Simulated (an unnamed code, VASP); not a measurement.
One calculation of LiTi4Fe, two programs

INCAR

```
PREC = Accurate
ENCUT = 520
EDIFF = 1E-7
ISMEAR = -1
SIGMA = 0.1
LREAL = F
LASPH = T
NELM = 100
ALGO = Normal
ISIF = 2
LWAVE = F
LCHARG = F
GGA = PS
NBANDS = 71
```

File KPOINTS:

```
regular mesh
0
Gamma
  7 7 7
```

POSCAR

```
LiTi4Fe
1.0
    0.0000000000      5.7169863000      0.0000000000
    5.7169863000      0.0000000000      0.0000000000
    2.8584936500      2.8584936500     -4.9312941500
Li Fe Ti
2 2 8
Direct
    0.0000000000      0.0000000000      0.0000000000
    0.5000000000      0.5000000000      0.0000000000
    0.2500000000      0.2500000000      0.5000000000
    0.7500000000      0.7500000000      0.5000000000
    0.7049200000      0.5256600000      0.2694200000
    0.5256600000      0.0256600000      0.2694200000
    0.0256600000      0.2049200000      0.2694200000
    0.2049200000      0.7049200000      0.2694200000
    0.7950800000      0.2950800000      0.7305800000
    0.9743400000      0.7950800000      0.7305800000
    0.4743400000      0.9743400000      0.7305800000
    0.2950800000      0.4743400000      0.7305800000
```

Input for the unnamed code:

```yaml
crystal:
  lattice:
    - [0.0, 5.7169863, 0.0]
    - [5.7169863, 0.0, 0.0]
    - [2.85849365, 2.85849365, -4.93129415]
  atoms:
    - { symbol: Li, position: [0.0, 0.0, 0.0] }
    - { symbol: Li, position: [0.5, 0.5, 0.0] }
    - { symbol: Fe, position: [0.25, 0.25, 0.5] }
    - { symbol: Fe, position: [0.75, 0.75, 0.5] }
    - { symbol: Ti, position: [0.70492, 0.52566, 0.26942] }
    - { symbol: Ti, position: [0.52566, 0.02566, 0.26942] }
    - { symbol: Ti, position: [0.02566, 0.20492, 0.26942] }
    - { symbol: Ti, position: [0.20492, 0.70492, 0.26942] }
    - { symbol: Ti, position: [0.79508, 0.29508, 0.73058] }
    - { symbol: Ti, position: [0.97434, 0.79508, 0.73058] }
    - { symbol: Ti, position: [0.47434, 0.97434, 0.73058] }
    - { symbol: Ti, position: [0.29508, 0.47434, 0.73058] }
  symmetry: { tolerance: 0.0003 }
kpoints:
  mp_grid: { grid: [7, 7, 7], shift: [0, 0, 0] }
  band_path:
    path:
      - [0.0, 0.0, 0.0]
      - [0.5, 0.5, 0.5]
      - [0.5, 0.5, 0.25]
      - [0.0, 0.5, 0.0]
      - [0.0, 0.0, 0.0]
      - [0.0, 0.0, -0.5]
      - [0.0, 0.33199489, -0.33400256]
      - [0.0, 0.66800511, 0.33400256]
      - [0.0, 0.0, 0.0]
      - [0.5, 0.5, 0.5]
      - [0.33199489, 0.66800511, 0.5]
    npoints: 6
magnetization:
  spin_polarized: false
scf:
  occupations: { method: fermi_dirac }
  lower_state_search: "off"
  max_iter: 200
hamiltonian:
  pseudopotentials: { kind: paw }
  xc: pbesol
basis:
  ecutwfc: 420
  fft_grid_basis: typed
output:
  forces: true
  stress: true
  eigenvalues: true
  bader: true
  populations: true
  elf: true
  write_potential: true
  volumetric_format: npy
  dos:
    e_range: [-12, 8]
    de: 0.05
    projected: { site_lists: { Fe: [Fe], Li: [Li], Ti: [Ti] } }
checkpoint:
  read: saved_state
```

Alike in both runs: task single point; functional PBEsol; k mesh 7 × 7 × 7; no spin polarisation.

|  | VASP | unnamed code |
| --- | --- | --- |
| version | VASP 6.6.1 | unnamed code |
| potentials or method | VASP PAW PBE potentials, release 64 (Li_sv, Fe, Ti_sv), cutoff 520 eV | PAW plane waves |
| occupations | fermi-dirac, width 0.1 eV | fermi-dirac |
| valence electrons in the cell | 118 | 134 |

|  | VASP | unnamed code | unnamed code less VASP |
| --- | --- | --- | --- |
| rms of the force components (eV/Å) | 0.293 | 0.287 | -0.0058 |

VASP's potentials were made for PBE, not for PBEsol. Atom by atom the forces differ by 0.008 eV/Å (rms over components). VASP's potentials hold 118 valence electrons a cell and the unnamed code's 134, so a difference there can come from the potentials and not from the codes. The unnamed code's warnings: structure snapped to symmetry.

Noted on VASP's run: the cutoff is under 1.25 times that of the potentials, so the pressure is a little rough.
